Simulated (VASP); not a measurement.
# Br (Pm-3m) in VASP: further runs, part 2 of 2

VASP 6.6.1. The steps go on from the part before.

### 3 Single point, PBE

This run uses another cell than the first one, of 29.77 Å³/atom.

Contents of INCAR:

```
PREC = Accurate ; ENCUT = 520
EDIFF = 1E-6 ; ISMEAR = -1
SIGMA = 0.05 ; LREAL = False
LASPH = True ; NELM = 80
ALGO = Normal ; ISIF = 2
LWAVE = False ; LCHARG = False
GGA = PE ; NBANDS = 10
```

Contents of KPOINTS:

```
regular mesh
0
Gamma
  14 14 14
```

Contents of POSCAR:

```
Br
1.0
    3.0994324398      0.0000000000      0.0000000000
    0.0000000000      3.0994324398      0.0000000000
    0.0000000000      0.0000000000      3.0994324398
Br
1
Direct
    0.0000000000      0.0000000000      0.0000000000
```

Potentials or basis: VASP PAW PBE potentials, release 64 (Br).

Started as:

```console
$ cat potpaw_PBE.64/Br/POTCAR > POTCAR
$ mpirun -np 1 vasp_std > vasp.out
```

OUTCAR:

```text
PREC = Accurate
   ENCUT = 520
   EDIFF = 1E-6
   ISMEAR = -1
   LREAL = False
   LASPH = True
   NELM = 80
   ISIF = 2
   GGA = PE

 ion  position               nearest neighbor table
   1  0.000  0.000  0.000-

  LATTYP: Found a simple cubic cell.
 ALAT       =     3.0994324398

  Lattice vectors:

 A1 = (   3.0994324398,   0.0000000000,   0.0000000000)
 A2 = (   0.0000000000,   3.0994324398,   0.0000000000)
 A3 = (   0.0000000000,   0.0000000000,   3.0994324398)

Analysis of symmetry for initial positions (statically):
=====================================================================
 Subroutine PRICEL returns:
 Original cell was already a primitive cell.

 Routine SETGRP: Setting up the symmetry group for a
 simple cubic supercell.

 Subroutine GETGRP returns: Found 48 space group operations
 (whereof 48 operations were pure point group operations)
 out of a pool of 48 trial point group operations.

The static configuration has the point symmetry O_h .

Analysis of symmetry for dynamics (positions and initial velocities):
=====================================================================
 Subroutine PRICEL returns:
 Original cell was already a primitive cell.

 Routine SETGRP: Setting up the symmetry group for a
 simple cubic supercell.

 Subroutine GETGRP returns: Found 48 space group operations
 (whereof 48 operations were pure point group operations)
 out of a pool of 48 trial point group operations.

The dynamic configuration has the point symmetry O_h .

 Subroutine INISYM returns: Found 48 space group operations
 (whereof 48 operations are pure point group operations),
 and found     1 'primitive' translations

----------------------------------------------------------------------------------------

                                     Primitive cell

  volume of cell :      29.7746

  direct lattice vectors                    reciprocal lattice vectors
     3.099432440  0.000000000  0.000000000     0.322639715  0.000000000  0.000000000
     0.000000000  3.099432440  0.000000000     0.000000000  0.322639715  0.000000000
     0.000000000  0.000000000  3.099432440     0.000000000  0.000000000  0.322639715

  length of vectors
     3.099432440  3.099432440  3.099432440     0.322639715  0.322639715  0.322639715

  position of ions in fractional coordinates (direct lattice)
     0.000000000  0.000000000  0.000000000

  ion indices of the primitive-cell ions
   primitive index   ion index
                 1           1

----------------------------------------------------------------------------------------

 KPOINTS: regular mesh

Automatic generation of k-mesh.
 Grid dimensions read from file:
 generate k-points for:   14   14   14

 Generating k-lattice:

  Cartesian coordinates                     Fractional coordinates (reciprocal lattice)
     0.023045694  0.000000000  0.000000000     0.071428571  0.000000000  0.000000000
     0.000000000  0.023045694  0.000000000     0.000000000  0.071428571  0.000000000
     0.000000000  0.000000000  0.023045694     0.000000000  0.000000000  0.071428571

  Length of vectors
     0.023045694  0.023045694  0.023045694

  Shift w.r.t. Gamma in fractional coordinates (k-lattice)
     0.000000000  0.000000000  0.000000000

 Subroutine IBZKPT returns following result:
 ===========================================

 Found    120 irreducible k-points:

 Following reciprocal coordinates:
            Coordinates               Weight
  0.000000  0.000000  0.000000      1.000000
  0.071429  0.000000  0.000000      6.000000
  0.142857  0.000000  0.000000      6.000000
  0.214286  0.000000  0.000000      6.000000
  0.285714  0.000000  0.000000      6.000000
  0.357143  0.000000  0.000000      6.000000
[... 16 lines left out ...]
  0.285714  0.214286  0.000000     24.000000
  0.357143  0.214286  0.000000     24.000000
 [... further k-points ...]
   k-points           NKPTS =    120   k-points in BZ     NKDIM =    120   number of bands    NBANDS=     10
   number of dos      NEDOS =    301   number of ions     NIONS =      1
   total plane-waves  NPLWV =  13824
   dimension x,y,z NGX =    24 NGY =   24 NGZ =   24
   dimension x,y,z NGXF=    48 NGYF=   48 NGZF=   48
   ions per type =               1
   NGX,Y,Z   is equivalent  to a cutoff of  12.87, 12.87, 12.87 a.u.
   NGXF,Y,Z  is equivalent  to a cutoff of  25.75, 25.75, 25.75 a.u.
 SYSTEM =  unknown system
   PREC   = accura    normal or accurate (medium, high low for compatibility)
   ISTART =      0    job   : 0-new  1-cont  2-samecut
   ICHARG =      2    charge: 1-file 2-atom 10-const
   ISPIN  =      1    spin polarized calculation?
   LNONCOLLINEAR =      F non collinear calculations
   LSORBIT =      F    spin-orbit coupling
   LASPH  =      T    aspherical Exc in radial PAW
   ENCUT  =  520.0 eV  38.22 Ry    6.18 a.u.   5.76  5.76  5.76*2*pi/ulx,y,z
   NELM   =     80;   NELMIN=  2; NELMDL= -5     # of ELM steps
   EDIFF  = 0.1E-05   stopping-criterion for ELM
   LREAL  =      F    real-space projection
   EDIFFG = 0.1E-04   stopping-criterion for IOM
   NSW    =      0    number of steps for IOM
   IBRION =     -1    ionic relax: 0-MD 1-quasi-New 2-CG
   NFREE  =      0    steps in history (QN), initial steepest desc. (CG)
   ISIF   =      2    stress and relaxation
   ISYM   =      2    0-nonsym 1-usesym 2-fastsym
   POTIM  = 0.5000    time-step for ionic-motion
   TEBEG  =    0.0;   TEEND  =   0.0 temperature during run
   PSTRESS=    0.0 pullay stress
   NELECT =       7.0000    total number of electrons
   NUPDOWN=      -1.0000    fix difference up-down
   EMIN   =  10.00;   EMAX   =-10.00  energy-range for DOS
   EFERMI =   0.00;   METHOD = LEGACY
   ISMEAR =    -1;   SIGMA  =   0.05  broadening in eV -4-tet -1-fermi 0-gaus
   EFERMI_NEDOS =   21; number of points for ismear=-14 and -15
   IALGO  =     38    algorithm
   IMIX   =      4    mixing-type and parameters
     AMIX     =   0.40;   BMIX     =  1.00
     AMIX_MAG =   1.60;   BMIX_MAG =  1.00
  volume/ion in A,a.u.               =      29.77       200.93
  Fermi-wavevector in a.u.,A,eV,Ry     =   1.010397  1.909373 13.890213  1.020902
  Thomas-Fermi vector in A             =   2.143384
   LORBIT       =      0    0 simple, 1 ext, 2 COOP (PROOUT), +10 PAW based schemes
   GGA     = PE    functional components
   LHFCALC =     F    Hartree Fock is set to
   AEXX    =    0.0000 exact exchange contribution
   IVDW    =     0    specifies the selected vdW correction
   LEPSILON=     F    determine dielectric tensor
   LRPA    =     F    only Hartree local field effects (RPA)
 non-spin polarized calculation
  energy-cutoff  :      520.00
  volume of cell :       29.77
 maximum number of plane-waves:       840
 NGX is ok and might be reduce to    24

 number of electron       7.0000002 magnetization

 Free energy of the ion-electron system (eV)
  ---------------------------------------------------
  ext. energy  EPLUGINS =         0.00000000
  ---------------------------------------------------
  free energy    TOTEN  =        -1.21140031 eV

  energy without entropy =       -1.20015646  energy(sigma->0) =       -1.20577839

 E-fermi :   1.0700     XC(G=0):  -8.5632

 val. band max:        1.0676535103   @ k =   0.1429   0.0714   0.0000
 cond. band min:       1.0757006329   @ k =   0.2857   0.1429   0.0714
 fundamental gap:      0.0080471226
 Fermi energy:         1.0699531513

 k-point     1 :       0.0000    0.0000    0.0000
  band No.  band energies     occupation
      1     -14.5337      2.00000
      2       0.9313      1.88241
      3       0.9313      1.88241
      4       0.9313      1.88241
      5       7.5188      0.00000
      6       9.9926      0.00000
      7       9.9926      0.00000
      8      20.7221      0.00000
      9      20.7221      0.00000
     10      20.7221      0.00000
[... 287 lines left out ...]
 k-point    24 :       0.3571    0.2143    0.0000
  band No.  band energies     occupation
      1     -13.5434      2.00000
      2      -2.7820      2.00000
      3      -0.6557      2.00000
      4       1.6427      0.00002
      5       9.7707      0.00000
      6      11.2989      0.00000
      7      14.3240      0.00000
      8      15.7094      0.00000
      9      15.9865      0.00000
     10      18.3139      0.00000

 [... further k-points ...]

------------------------ aborting loop because EDIFF is reached ----------------------------------------

  FORCE on cell =-STRESS in cart. coord.  units (eV):
  Direction    XX          YY          ZZ          XY          YZ          ZX
  --------------------------------------------------------------------------------------
  -------------------------------------------------------------------------------------
  Total        0.0034847      0.0034847      0.0034847     -0.0000000      0.0000000     -0.0000000
  in kB        0.1875148      0.1875148      0.1875148     -0.0000000      0.0000000     -0.0000000
  external PRESSURE =       0.1875148 kB  Pullay stress =       0.0000000 kB

 VOLUME and BASIS-vectors are now :
 -----------------------------------------------------------------------------
  energy-cutoff  :      520.00
  volume of cell :       29.77
      direct lattice vectors                 reciprocal lattice vectors
     3.099432440  0.000000000  0.000000000     0.322639715  0.000000000  0.000000000
     0.000000000  3.099432440  0.000000000     0.000000000  0.322639715  0.000000000
     0.000000000  0.000000000  3.099432440     0.000000000  0.000000000  0.322639715

 POSITION                                       TOTAL-FORCE (eV/Angst)
 -----------------------------------------------------------------------------------
      0.00000      0.00000      0.00000         0.000000      0.000000      0.000000
 -----------------------------------------------------------------------------------
    total drift:                               -0.000000      0.000000      0.000000

  FREE ENERGIE OF THE ION-ELECTRON SYSTEM (eV)
  ---------------------------------------------------
  free  energy   TOTEN  =        -1.2114003120 eV

  energy  without entropy=       -1.2001564608  energy(sigma->0) =       -1.20577839
```

It took 17 s on 1 thread of Intel Xeon 6975P-C (Granite Rapids), shared host; peak memory 0.15 GiB.

What came out:

* Free energy: -1.2114 eV
* Pressure: 0.0 GPa
* Band gap on the k mesh: zero (an odd number of electrons rules out a gap without spin polarisation)

Caveat: an odd number of electrons without spin polarisation forces a metal; a magnetic or distorted state may lie lower.

### 4 Single point, PBE

This run uses another cell than the first one, of 30.07 Å³/atom.

Contents of INCAR:

```
ALGO = Normal
EDIFF = 1E-6
ENCUT = 520
GGA = PE
ISIF = 2
ISMEAR = -1
LASPH = T
LCHARG = F
LREAL = F
LWAVE = F
NBANDS = 10
NELM = 80
PREC = Accurate
SIGMA = 0.05
```

Contents of KPOINTS:

```
k-points
0
Gamma
  14 14 14
```

Contents of POSCAR:

```
Br
1.0
    3.1097296332      0.0000000000      0.0000000000
    0.0000000000      3.1097296332      0.0000000000
    0.0000000000      0.0000000000      3.1097296332
Br
1
Direct
    0.0000000000      0.0000000000      0.0000000000
```

Started as:

```console
$ cat potpaw_PBE.64/Br/POTCAR > POTCAR
$ mpirun -np 1 vasp_std > vasp.out
```

Run time: 11 s. Hardware: 1 thread of Intel Xeon 8481C, shared host; peak memory 0.16 GiB.

Results (log left out):

```yaml
Free_energy: -1.2112 eV
Pressure: -0.3 GPa
Band_gap_on_the_k_mesh: zero (an odd number of electrons rules out a gap without spin polarisation)
```

Levels at points of the mesh, in eV from the Fermi level:
```csv
k point,band 2,band 3,band 4,band 5,band 6,band 7
"(0.00, 0.00, 0.00)",-0.14,-0.14,-0.14,6.43,8.95,8.95
"(0.50, 0.00, 0.00)",-4.81,0.48,0.48,9.67,10.48,11.60
"(0.50, 0.50, 0.00)",-3.78,-3.78,1.03,5.46,11.88,15.02
"(0.50, 0.50, 0.50)",-2.91,-2.91,-2.91,7.66,7.66,7.66
```

Caveat: an odd number of electrons without spin polarisation forces a metal; a magnetic or distorted state may lie lower.

### 5 The runs side by side

| cell | gap on the mesh (eV) | pressure (GPa) |
| --- | --- | --- |
| a = 3.089 Å, 1 atom | none | 0.3 |
| a = 3.099 Å, 1 atom | none | 0.0 |
| a = 3.110 Å, 1 atom | none | -0.3 |

Alike in all rows: task single point; level PBE; potentials or basis VASP PAW PBE potentials, release 64 (Br); no spin polarisation; k mesh 14 × 14 × 14; cutoff (eV) 520; smearing fermi-dirac 0.05 eV.

Caveats: an odd number of electrons without spin polarisation forces a metal; a magnetic or distorted state may lie lower.

Absolute energies hang on the potentials; compare differences alone.
